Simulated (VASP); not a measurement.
Write the native input for VASP 6.6.1 that does the following.

| Property | Result |
| --- | --- |
| Task | single point |
| Functional | PBE |
| Potentials or basis | VASP PAW PBE potentials, release 64 (Ag) |
| Cutoff | 500 eV |
| k mesh | 16 × 16 × 8 |
| Occupations | fermi-dirac, width 0.1 eV |
| Spin | no spin polarisation |
| Dipole correction | no |
| Further INCAR settings | ALGO = Normal; EDIFF = 1e-06; NBANDS = 18 |

The structure of Ag lies in POSCAR:

```
Ag
1.0
   -1.9853249005      1.6317042375      1.4570303414
    1.6317042375     -1.9853249005      1.4570303414
    3.7789905951      3.7789905951     -2.1046872333
Ag
2
Direct
    0.9581320990      0.0418679010      1.0000000000
    0.7918679010      0.2081320990      0.5000000000
```

This isn't the form of Ag at room conditions, which is fcc.

The input as run:

INCAR

```
SYSTEM = Ag
PREC = Accurate
ENCUT = 500
EDIFF = 1E-6
ISMEAR = -1
SIGMA = 0.1
LREAL = .FALSE.
LASPH = .TRUE.
NELM = 120
ALGO = Normal
ISIF = 2
LWAVE = .FALSE.
LCHARG = .TRUE.
GGA = PE
LELF = .TRUE.
LVHAR = .TRUE.
NBANDS = 18
GGA_COMPAT = .FALSE.
```

KPOINTS

```
regular mesh
0
G
  16 16 8
  0 0 0
```

Potentials or basis: VASP PAW PBE potentials, release 64 (Ag).

Run with:

```console
$ cat potpaw_PBE.64/Ag/POTCAR > POTCAR
$ mpirun -np 1 vasp_std > vasp.out
```

Results of the run:

```json
{
 "Pressure": "-3.0 GPa",
 "Largest force": "0.003 eV/Å",
 "Band gap on the k mesh": "zero (bands 11 and 12 overlap by 6.80 eV)"
}
```

Caveat: the cell stands under tension.

It took 3.5 min on 1 thread of Oxide Virtual Turin-like Processor, on a shared host, peak memory 0.36 GiB.
